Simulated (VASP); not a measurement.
## AlAu: electric field gradients with r2SCAN

AlAu:

```
Al Au
1.0
     3.22394    0.00000    0.00000
     0.00000    3.22394    0.00000
     0.00000    0.00000    3.22394
Al Au
1 1
Direct
  0.92500 0.92500 0.92500
  0.57500 0.57500 0.57500
```

This cell differs from its parent crystal: shortest bond scaled by 0.7.

```yaml
Program: VASP 6.6.1
Task: electric field gradients
Functional: r2SCAN
Potentials_or_basis: VASP PAW PBE potentials, release 64 (Al, Au)
Cutoff: 520 eV
k_mesh: 9 × 9 × 9
Occupations: fermi-dirac, width 0.05 eV
Spin: no spin polarisation
Dipole_correction: no
Further_INCAR_settings: ALGO = Normal; EDIFF = 1e-08; NBANDS = 14
```

```yaml
Pressure: 33.9 GPa
Largest_force: 10.070 eV/Å
Band_gap_on_the_k_mesh: zero (band 7 reaches 13.05 eV, above the bottom of band 8 at 8.18 eV)
```

Forces in eV/Å, atoms in the order of the input:
```
Al   5.814  5.814  5.814
Au  -5.814 -5.814 -5.814
```

Stress tensor (GPa, compression positive):
```
33.89 32.99 32.99
32.99 33.89 32.99
32.99 32.99 33.89
```

Levels at points of the mesh, in eV from the Fermi level:
| k point | band 3 | band 4 | band 5 | band 6 | band 7 | band 8 | band 9 | band 10 | band 11 | band 12 |
| --- | --- | --- | --- | --- | --- | --- | --- | --- | --- | --- |
| (0.00, 0.00, 0.00) | -7.97 | -6.61 | -5.55 | -5.55 | 3.51 | 3.51 | 4.29 | 6.66 | 7.93 | 7.93 |

Electric field gradients, principal values (V/Å²):
| atom | least | middle | greatest (by size) |
| --- | --- | --- | --- |
| 1 Al | 23.557 | 23.557 | -47.115 |
| 2 Au | -5.579 | -5.579 | 11.158 |

It took 40 s on 1 thread of Intel(R) Xeon(R) 6975P-C (Granite Rapids) (shared host), peak memory 0.17 GiB.

Caveat: the cell differs from its parent crystal (shortest bond scaled by 0.7); without QUAD_EFG the Cq values of the log hold for a quadrupole moment of 1 mb, not for the nuclei; the PAW data sets were made with another functional, which shifts forces and pressure a little; spin-orbit coupling is left out, which moves the levels of the heavy elements.
